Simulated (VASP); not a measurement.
The system is Fe.

```
CELL_PARAMETERS angstrom
2.40126 0.00000 0.00000
-1.20063 2.07955 0.00000
0.00000 0.00000 3.79001
ATOMIC_POSITIONS crystal
Fe 0.33333 0.66667 0.25000
Fe 0.66667 0.33333 0.75000
```

This cell differs from its parent crystal: volume scaled by 0.96.

Base run:

| Item | Value |
| --- | --- |
| Program | VASP 6.6.1 |
| Functional | PBE |
| Potentials or basis | VASP PAW PBE potentials, release 64 (Fe_sv) |
| Cutoff | 520 eV |
| k mesh | 17 × 17 × 10 |
| Occupations | fermi-dirac, width 0.08 eV |
| Spin | no spin polarisation |

Its results: band gap on the k mesh zero (band 16 reaches 16.28 eV, above the bottom of band 17 at 14.23 eV); pressure 21.7 GPa.

The run is repeated on the same cell with these changes: potentials or basis from VASP PAW PBE potentials, release 64 (Fe_sv) to VASP PAW PBE potentials, release 64 (Fe); further incar settings from ALGO = Normal; EDIFF = 1e-08; NBANDS = 23 to ALGO = Normal; EDIFF = 1e-08; NBANDS = 15; valence electrons from 32 to 16. What comes out?

Band gap on the k mesh zero (band 8 reaches 8.71 eV, above the bottom of band 9 at 6.69 eV); pressure 25.1 GPa.

Caveats: the run has no spin polarisation.

Of two timed runs behind this (inputs of 2 atoms), the shorter took 31 s of wall time and the longer 49 s, on one MPI rank of AMD EPYC 9R14 (Zen 4) or Intel Xeon Platinum 8488C (Sapphire Rapids). Launch command: `mpirun -np 1 vasp_std > vasp.out`. The hosts were shared with other jobs, which can slow a run.
